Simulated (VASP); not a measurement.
# Ag3O (Fm-3m) in VASP: single point with PBE

Aim: the single point of Ag3O with PBE.

All numbers are computed with VASP 6.6.1; they aren't measurements. Logs are shortened: lines on timing, memory, paths and dates and some standing lists are left out, and cuts for length are marked.

## (1) The cell of the first run

The structure is cubic, space group Fm-3m (No. 225). Conventional cell: a = 7.026 Å, b = 7.026 Å, c = 7.026 Å, α = 90.00°, β = 90.00°, γ = 90.00°. Ag (site symmetry -43m) has 4 O at 3.04 Å and 10 Ag at 3.04 to 3.51 Å within 4.0 Å. Within 4.0 Å of Ag (site symmetry m-3m) lie 8 Ag at 3.04 Å and 6 O at 3.51 Å. Within 4.0 Å of O (site symmetry m-3m) lie 14 Ag at 3.04 to 3.51 Å.

## (2) Single point, PBE

INCAR

```
PREC = Accurate
ENCUT = 520
EDIFF = 1E-6
ISMEAR = 0
SIGMA = 0.1
LREAL = F
LASPH = T
NELM = 60
ALGO = Normal
ISIF = 2
LWAVE = F
LCHARG = F
GGA = PE
NBANDS = 28
```

KPOINTS

```
regular mesh
0
Gamma
  4 4 4
```

POSCAR

```
Ag3O
1.0
    0.0000000000      3.5131689100      3.5131689100
    3.5131689100      0.0000000000      3.5131689100
    3.5131689100      3.5131689100      0.0000000000
Ag O
3 1
Direct
    0.7500000000      0.7500000000      0.7500000000
    0.0000000000      0.0000000000      0.0000000000
    0.2500000000      0.2500000000      0.2500000000
    0.5000000000      0.5000000000      0.5000000000
```

Potentials or basis: VASP PAW PBE potentials, release 64 (Ag, O).

Command:

```sh
> cat potpaw_PBE.64/Ag/POTCAR potpaw_PBE.64/O/POTCAR > POTCAR
> mpirun -np 1 vasp_std > vasp.out
```

OUTCAR:

```text
PREC = Accurate
   ENCUT = 520
   EDIFF = 1E-6
   ISMEAR = 0
   LREAL = F
   LASPH = T
   NELM = 60
   ISIF = 2
   GGA = PE

 ion  position               nearest neighbor table
   1  0.750  0.750  0.750-   2 3.04   2 3.04   2 3.04   2 3.04   3 3.51   3 3.51   3 3.51   3 3.51
                             3 3.51   3 3.51
   2  0.000  0.000  0.000-   1 3.04   3 3.04   1 3.04   1 3.04   3 3.04   1 3.04   3 3.04   3 3.04

   3  0.250  0.250  0.250-   2 3.04   2 3.04   2 3.04   2 3.04   1 3.51   1 3.51   1 3.51   1 3.51
                             1 3.51   1 3.51
   4  0.500  0.500  0.500-

  LATTYP: Found a face centered cubic cell.
 ALAT       =     7.0263378200

  Lattice vectors:

 A1 = (   0.0000000000,   3.5131689100,   3.5131689100)
 A2 = (   3.5131689100,   0.0000000000,   3.5131689100)
 A3 = (   3.5131689100,   3.5131689100,   0.0000000000)

Analysis of symmetry for initial positions (statically):
=====================================================================
 Subroutine PRICEL returns:
 Original cell was already a primitive cell.

 Routine SETGRP: Setting up the symmetry group for a
 face centered cubic supercell.

 Subroutine GETGRP returns: Found 48 space group operations
 (whereof 48 operations were pure point group operations)
 out of a pool of 48 trial point group operations.

The static configuration has the point symmetry O_h .

Analysis of symmetry for dynamics (positions and initial velocities):
=====================================================================
 Subroutine PRICEL returns:
 Original cell was already a primitive cell.

 Routine SETGRP: Setting up the symmetry group for a
 face centered cubic supercell.

 Subroutine GETGRP returns: Found 48 space group operations
 (whereof 48 operations were pure point group operations)
 out of a pool of 48 trial point group operations.

The dynamic configuration has the point symmetry O_h .

 Subroutine INISYM returns: Found 48 space group operations
 (whereof 48 operations are pure point group operations),
 and found     1 'primitive' translations

----------------------------------------------------------------------------------------

                                     Primitive cell

  volume of cell :      86.7216

  direct lattice vectors                    reciprocal lattice vectors
     0.000000000  3.513168910  3.513168910    -0.142321651  0.142321651  0.142321651
     3.513168910  0.000000000  3.513168910     0.142321651 -0.142321651  0.142321651
     3.513168910  3.513168910  0.000000000     0.142321651  0.142321651 -0.142321651

  length of vectors
     4.968371119  4.968371119  4.968371119     0.246508331  0.246508331  0.246508331

  position of ions in fractional coordinates (direct lattice)
     0.750000000  0.750000000  0.750000000
     0.000000000  0.000000000  0.000000000
     0.250000000  0.250000000  0.250000000
     0.500000000  0.500000000  0.500000000

  ion indices of the primitive-cell ions
   primitive index   ion index
                 1           1
                 2           2
                 3           3
                 4           4

----------------------------------------------------------------------------------------

 KPOINTS: regular mesh

Automatic generation of k-mesh.
 Grid dimensions read from file:
 generate k-points for:    4    4    4

 Generating k-lattice:

  Cartesian coordinates                     Fractional coordinates (reciprocal lattice)
    -0.035580413  0.035580413  0.035580413     0.250000000  0.000000000  0.000000000
     0.035580413 -0.035580413  0.035580413     0.000000000  0.250000000  0.000000000
     0.035580413  0.035580413 -0.035580413     0.000000000  0.000000000  0.250000000

  Length of vectors
     0.061627083  0.061627083  0.061627083

  Shift w.r.t. Gamma in fractional coordinates (k-lattice)
     0.000000000  0.000000000  0.000000000

 Subroutine IBZKPT returns following result:
 ===========================================

 Found      8 irreducible k-points:

 Following reciprocal coordinates:
            Coordinates               Weight
  0.000000  0.000000  0.000000      1.000000
  0.250000  0.000000  0.000000      8.000000
  0.500000  0.000000  0.000000      4.000000
  0.250000  0.250000  0.000000      6.000000
  0.500000  0.250000  0.000000     24.000000
 -0.250000  0.250000  0.000000     12.000000
  0.500000  0.500000  0.000000      3.000000
 -0.250000  0.500000  0.250000      6.000000
   k-points           NKPTS =      8   k-points in BZ     NKDIM =      8   number of bands    NBANDS=     28
   number of dos      NEDOS =    301   number of ions     NIONS =      4
   total plane-waves  NPLWV =  64000
   dimension x,y,z NGX =    40 NGY =   40 NGZ =   40
   dimension x,y,z NGXF=    80 NGYF=   80 NGZF=   80
   ions per type =               3   1
   NGX,Y,Z   is equivalent  to a cutoff of  13.38, 13.38, 13.38 a.u.
   NGXF,Y,Z  is equivalent  to a cutoff of  26.77, 26.77, 26.77 a.u.
 SYSTEM =  unknown system
   PREC   = accura    normal or accurate (medium, high low for compatibility)
   ISTART =      0    job   : 0-new  1-cont  2-samecut
   ICHARG =      2    charge: 1-file 2-atom 10-const
   ISPIN  =      1    spin polarized calculation?
   LNONCOLLINEAR =      F non collinear calculations
   LSORBIT =      F    spin-orbit coupling
   LASPH  =      T    aspherical Exc in radial PAW
   ENCUT  =  520.0 eV  38.22 Ry    6.18 a.u.   9.24  9.24  9.24*2*pi/ulx,y,z
   NELM   =     60;   NELMIN=  2; NELMDL= -5     # of ELM steps
   EDIFF  = 0.1E-05   stopping-criterion for ELM
   LREAL  =      F    real-space projection
   EDIFFG = 0.1E-04   stopping-criterion for IOM
   NSW    =      0    number of steps for IOM
   IBRION =     -1    ionic relax: 0-MD 1-quasi-New 2-CG
   NFREE  =      0    steps in history (QN), initial steepest desc. (CG)
   ISIF   =      2    stress and relaxation
   ISYM   =      2    0-nonsym 1-usesym 2-fastsym
   POTIM  = 0.5000    time-step for ionic-motion
   TEBEG  =    0.0;   TEEND  =   0.0 temperature during run
   PSTRESS=    0.0 pullay stress
   NELECT =      39.0000    total number of electrons
   NUPDOWN=      -1.0000    fix difference up-down
   EMIN   =  10.00;   EMAX   =-10.00  energy-range for DOS
   EFERMI =   0.00;   METHOD = LEGACY
   ISMEAR =     0;   SIGMA  =   0.10  broadening in eV -4-tet -1-fermi 0-gaus
   EFERMI_NEDOS =   21; number of points for ismear=-14 and -15
   IALGO  =     38    algorithm
   IMIX   =      4    mixing-type and parameters
     AMIX     =   0.40;   BMIX     =  1.00
     AMIX_MAG =   1.60;   BMIX_MAG =  1.00
  volume/ion in A,a.u.               =      21.68       146.31
  Fermi-wavevector in a.u.,A,eV,Ry     =   1.254259  2.370206 21.404229  1.573166
  Thomas-Fermi vector in A             =   2.388073
   LORBIT       =      0    0 simple, 1 ext, 2 COOP (PROOUT), +10 PAW based schemes
   GGA     = PE    functional components
   LHFCALC =     F    Hartree Fock is set to
   AEXX    =    0.0000 exact exchange contribution
   IVDW    =     0    specifies the selected vdW correction
   LEPSILON=     F    determine dielectric tensor
   LRPA    =     F    only Hartree local field effects (RPA)
 non-spin polarized calculation
 Gauss-broadening in eV      SIGMA  =   0.10
  energy-cutoff  :      520.00
  volume of cell :       86.72
 maximum number of plane-waves:      2346
 NGX is ok and might be reduce to    40
   NGX = 19   NGY = 19   NGZ = 19

 number of electron      39.0000012 magnetization

 Free energy of the ion-electron system (eV)
  ---------------------------------------------------
  ext. energy  EPLUGINS =         0.00000000
  ---------------------------------------------------
  free energy    TOTEN  =       -10.74545411 eV

  energy without entropy =      -10.73259473  energy(sigma->0) =      -10.73902442

 E-fermi :   2.9808     XC(G=0):  -9.9680

 val. band max:        2.9209811287   @ k =   0.5000   0.5000   0.0000
 cond. band min:       3.1102818157   @ k =   0.5000   0.2500   0.0000
 fundamental gap:      0.1893006870
 Fermi energy:         2.9807879737

 k-point     1 :       0.0000    0.0000    0.0000
  band No.  band energies     occupation
      1     -12.5940      2.00000
      2      -1.0463      2.00000
      3      -1.0463      2.00000
      4      -0.8273      2.00000
      5      -0.8003      2.00000
      6      -0.8003      2.00000
[... 20 lines left out ...]
     27       9.8086      0.00000
     28      10.9847      0.00000

 k-point     2 :       0.2500    0.0000    0.0000
  band No.  band energies     occupation
      1     -12.5837      2.00000
      2      -0.9961      2.00000
      3      -0.9753      2.00000
      4      -0.9753      2.00000
      5      -0.8910      2.00000
      6      -0.8910      2.00000
[... 20 lines left out ...]
     27      11.3369      0.00000
     28      13.8750      0.00000

 k-point     3 :       0.5000    0.0000    0.0000
  band No.  band energies     occupation
      1     -12.5733      2.00000
      2      -0.9836      2.00000
      3      -0.9557      2.00000
      4      -0.9557      2.00000
      5      -0.8287      2.00000
      6      -0.8287      2.00000
[... 20 lines left out ...]
     27      11.3169      0.00000
     28      14.5533      0.00000

 k-point     4 :       0.2500    0.2500    0.0000
  band No.  band energies     occupation
      1     -12.5807      2.00000
      2      -1.2393      2.00000
      3      -0.9379      2.00000
      4      -0.9379      2.00000
      5      -0.9146      2.00000
      6      -0.8588      2.00000
[... 20 lines left out ...]
     27      12.6490      0.00000
     28      12.7324      0.00000

 k-point     5 :       0.5000    0.2500    0.0000
  band No.  band energies     occupation
      1     -12.5709      2.00000
      2      -1.0540      2.00000
      3      -1.0207      2.00000
      4      -0.9591      2.00000
      5      -0.8935      2.00000
      6      -0.6812      2.00000
[... 20 lines left out ...]
     27      12.5723      0.00000
     28      13.9232      0.00000

 k-point     6 :      -0.2500    0.2500    0.0000
  band No.  band energies     occupation
      1     -12.5739      2.00000
      2      -1.0323      2.00000
      3      -0.9309      2.00000
      4      -0.9192      2.00000
      5      -0.8814      2.00000
      6      -0.8585      2.00000
[... 20 lines left out ...]
     27      12.9781      0.00000
     28      14.0046      0.00000

 k-point     7 :       0.5000    0.5000    0.0000
  band No.  band energies     occupation
      1     -12.5686      2.00000
      2      -1.1204      2.00000
      3      -0.9398      2.00000
      4      -0.9398      2.00000
      5      -0.9158      2.00000
      6      -0.6921      2.00000
[... 20 lines left out ...]
     27      14.6611      0.00000
     28      16.1532      0.00000

 k-point     8 :      -0.2500    0.5000    0.2500
  band No.  band energies     occupation
      1     -12.5681      2.00000
      2      -1.1087      2.00000
      3      -1.1087      2.00000
      4      -0.9141      2.00000
      5      -0.7538      2.00000
      6      -0.6462      2.00000
[... 20 lines left out ...]
     27      13.4758      0.00000
     28      15.1263      0.00000

------------------------ aborting loop because EDIFF is reached ----------------------------------------

  FORCE on cell =-STRESS in cart. coord.  units (eV):
  Direction    XX          YY          ZZ          XY          YZ          ZX
  --------------------------------------------------------------------------------------
  -------------------------------------------------------------------------------------
  Total       -6.8002345     -6.8002345     -6.8002345     -0.0000000     -0.0000000     -0.0000000
  in kB     -125.6340561   -125.6340561   -125.6340561     -0.0000000     -0.0000000     -0.0000000
  external PRESSURE =    -125.6340561 kB  Pullay stress =       0.0000000 kB

 VOLUME and BASIS-vectors are now :
 -----------------------------------------------------------------------------
  energy-cutoff  :      520.00
  volume of cell :       86.72
      direct lattice vectors                 reciprocal lattice vectors
     0.000000000  3.513168910  3.513168910    -0.142321651  0.142321651  0.142321651
     3.513168910  0.000000000  3.513168910     0.142321651 -0.142321651  0.142321651
     3.513168910  3.513168910  0.000000000     0.142321651  0.142321651 -0.142321651

 POSITION                                       TOTAL-FORCE (eV/Angst)
 -----------------------------------------------------------------------------------
      5.26975      5.26975      5.26975         0.000000      0.000000      0.000000
      0.00000      0.00000      0.00000         0.000000      0.000000      0.000000
      1.75658      1.75658      1.75658        -0.000000     -0.000000     -0.000000
      3.51317      3.51317      3.51317         0.000000      0.000000      0.000000
 -----------------------------------------------------------------------------------
    total drift:                               -0.000000     -0.000000      0.000000

  FREE ENERGIE OF THE ION-ELECTRON SYSTEM (eV)
  ---------------------------------------------------
  free  energy   TOTEN  =       -10.7454541086 eV

  energy  without entropy=      -10.7325947341  energy(sigma->0) =      -10.73902442
```

It took 26 s on 1 thread of Intel Xeon Platinum 8259CL at 2.50GHz (Skylake/Cascade Lake), shared host; peak memory 0.23 GiB.

Results:

```yaml
Free_energy: -10.7455 eV
Pressure: -12.6 GPa
```

Levels at points of the mesh, in eV from the Fermi level:
| k point | band 16 | band 17 | band 18 | band 19 | band 20 | band 21 | band 22 | band 23 | band 24 | band 25 |
| --- | --- | --- | --- | --- | --- | --- | --- | --- | --- | --- |
| (0.00, 0.00, 0.00) | -2.52 | -2.52 | -0.65 | -0.65 | -0.65 | 5.47 | 5.92 | 5.92 | 5.92 | 6.83 |
| (0.50, 0.00, 0.00) | -2.57 | -2.09 | -0.73 | -0.68 | -0.68 | 0.81 | 4.73 | 4.73 | 5.46 | 8.00 |
| (0.50, 0.50, 0.00) | -2.41 | -1.74 | -1.36 | -1.36 | -0.06 | 1.41 | 3.22 | 3.70 | 3.70 | 7.82 |

Caveat: the k points lie up to 0.39 Å⁻¹ apart; an odd number of electrons without spin polarisation forces a metal; a magnetic or distorted state may lie lower.
